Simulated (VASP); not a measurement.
A run of VASP 6.6.1 is set up as follows.

INCAR

```
PREC = Accurate
ENCUT = 500
EDIFF = 1E-6
ISMEAR = 0
SIGMA = 0.2
LREAL = False
LASPH = True
NELM = 120
ALGO = Normal
ISIF = 2
LWAVE = False
LCHARG = True
GGA = PE
LELF = True
LVHAR = True
NBANDS = 34
GGA_COMPAT = False
```

The input KPOINTS:

```
Automatic mesh
0
Gamma
  4 4 3
```

POSCAR

```
Hf4B3
1.0
    5.3018825385      0.0000000000      0.0000000000
   -2.6509412692      4.5915649662      0.0000000000
    0.0000000000      0.0000000000      7.5187966526
Hf B
4 3
Direct
    0.0000000000      0.0000000000      0.0000000000
    0.4999991248      0.0000000000      0.5000000000
    0.0000000000      0.4999991248      0.5000000000
    0.5000008752      0.5000008752      0.5000000000
    0.0000000000      0.0000000000      0.7029417031
    0.0000000000      0.0000000000      0.2970582969
    0.0000000000      0.0000000000      0.5000000000
```

Potentials or basis: VASP PAW PBE potentials, release 64 (Hf_pv, B).

Run with:

```bash
$ cat potpaw_PBE.64/Hf_pv/POTCAR potpaw_PBE.64/B/POTCAR > POTCAR
$ mpirun -np 1 vasp_std > vasp.out
```

Problem. Predict the pressure.

Solution. -0.4 GPa.

Problem. Predict the largest force.

Solution. 0.022 eV/Å.

Stress tensor (GPa, compression positive):
```
-0.62  0.00  0.00
 0.00 -0.62  0.00
 0.00  0.00  0.03
```

Caveat: an odd number of electrons without spin polarisation forces a metal; a magnetic or distorted state may lie lower.

Time and hardware: the PBE single point behind this (7 atoms in its input) took 71 s of wall time on one MPI rank of Intel Xeon 8481C. The host was shared with other jobs.
